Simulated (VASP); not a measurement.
Wanted: the native input for a VASP 6.6.1 run.

- Task: single point
- Functional: PBEsol
- Potentials or basis: VASP PAW PBE potentials, release 64 (Mn_pv)
- Cutoff: 520 eV
- k mesh: 16 × 16 × 16
- Occupations: fermi-dirac, width 0.1 eV
- Spin: no spin polarisation
- Dipole correction: no
- Further INCAR settings: ALGO = Normal; EDIFF = 1e-06; NBANDS = 12

The structure of Mn lies in POSCAR:

```
Mn
1.0
    2.2531874726      0.0000000000      0.0000000000
    0.0000000000      2.2531874726      0.0000000000
    0.0000000000      0.0000000000      2.2531874726
Mn
1
Direct
    0.0000000000      0.0000000000      0.0000000000
```

The input as run:

INCAR

```
SYSTEM = Mn
  ALGO = Normal
  EDIFF = 1E-6
  ENCUT = 520
  GGA = PS
  ISIF = 2
  ISMEAR = -1
  LASPH = .True.
  LCHARG = .False.
  LREAL = .False.
  LWAVE = .False.
  NBANDS = 12
  NELM = 60
  PREC = Accurate
  SIGMA = 0.1
```

KPOINTS

```
k-points
0
Gamma
  16 16 16
  0 0 0
```

Potentials or basis: VASP PAW PBE potentials, release 64 (Mn_pv).

Command:

```console
$ cat potpaw_PBE.64/Mn_pv/POTCAR > POTCAR
$ mpirun -np 1 vasp_std > vasp.out
```

Results of the run:

The pressure is 0.4 GPa.

Caveat: the PAW data sets were made with another functional, which shifts forces and pressure a little; the run has no spin polarisation.

Run time: 6.5 s on 1 thread of Intel(R) Xeon(R) 6975P-C (Granite Rapids), on a shared host, peak memory 0.13 GiB.
